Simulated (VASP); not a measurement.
Here is a VASP 6.6.1 calculation.

The input INCAR:

```
SYSTEM = NaF
  PREC = Accurate
  ENCUT = 600
  EDIFF = 1E-8
  ISMEAR = 0
  SIGMA = 0.01
  LREAL = .False.
  LASPH = .True.
  NELM = 100
  ALGO = Normal
  ISIF = 3
  LWAVE = .False.
  LCHARG = .False.
  GGA = PS
  IBRION = 6
  NFREE = 2
  POTIM = 0.015
  NSW = 1
```

File KPOINTS:

```
Automatic mesh
0
Gamma
  8 8 8
  0 0 0
```

Contents of POSCAR:

```
NaF
1.0
    0.0000000000      2.2857012227      2.2857012227
    2.2857012227      0.0000000000      2.2857012227
    2.2857012227      2.2857012227      0.0000000000
Na F
1 1
Direct
    0.0000000000      0.0000000000      0.0000000000
    0.5000000000      0.5000000000      0.5000000000
```

Potentials or basis: VASP PAW PBE potentials, release 64 (Na_pv, F).

Launch:

```console
$ cat potpaw_PBE.64/Na_pv/POTCAR potpaw_PBE.64/F/POTCAR > POTCAR
$ mpirun -np 1 vasp_std > vasp.out
```

Problem. Predict the elastic constants C11, C12, C44.

Solution. 125, 24, 27 GPa.

Problem. Predict the Voigt bulk modulus.

Solution. 58 GPa.

Problem. What does it give for the highest phonon frequency at Γ, LO-TO splitting left out?

Solution. 267 cm⁻¹.

Clamped-ion elastic tensor (GPa):
```
125  24  24   0   0   0
 24 125  24   0   0   0
 24  24 125   0   0   0
  0   0   0  27   0   0
  0   0   0   0  27   0
  0   0   0   0   0  27
```

On the elastic constants: the cell is under a pressure of 1.9 GPa, the mean of the first three numbers on OUTCAR's first "in kB" line. By convention, VASP's IBRION = 6 tables give the curvature of the energy in logarithmic strain, while the moduli and stability follow from the slopes of stress against strain. In a stressed cell the two differ by the pressure in the nine constants of the upper-left block (C11, C12, …, C33). So 1.9 GPa was added to those nine, and the others, such as C44, are unchanged. That makes C11 125 GPa in place of 123, and the Voigt bulk modulus 58 GPa in place of 56.

Caveat: the cell is under stress, which shifts elastic constants; the PAW data sets were made with another functional, which shifts forces and pressure a little.

Time and hardware: the PBEsol elastic-constant run behind this (2 atoms in its input) took 5.1 min (wall time) on one MPI rank of AMD EPYC 7R13 (Zen 3). The host was shared with other jobs, which can slow a run.
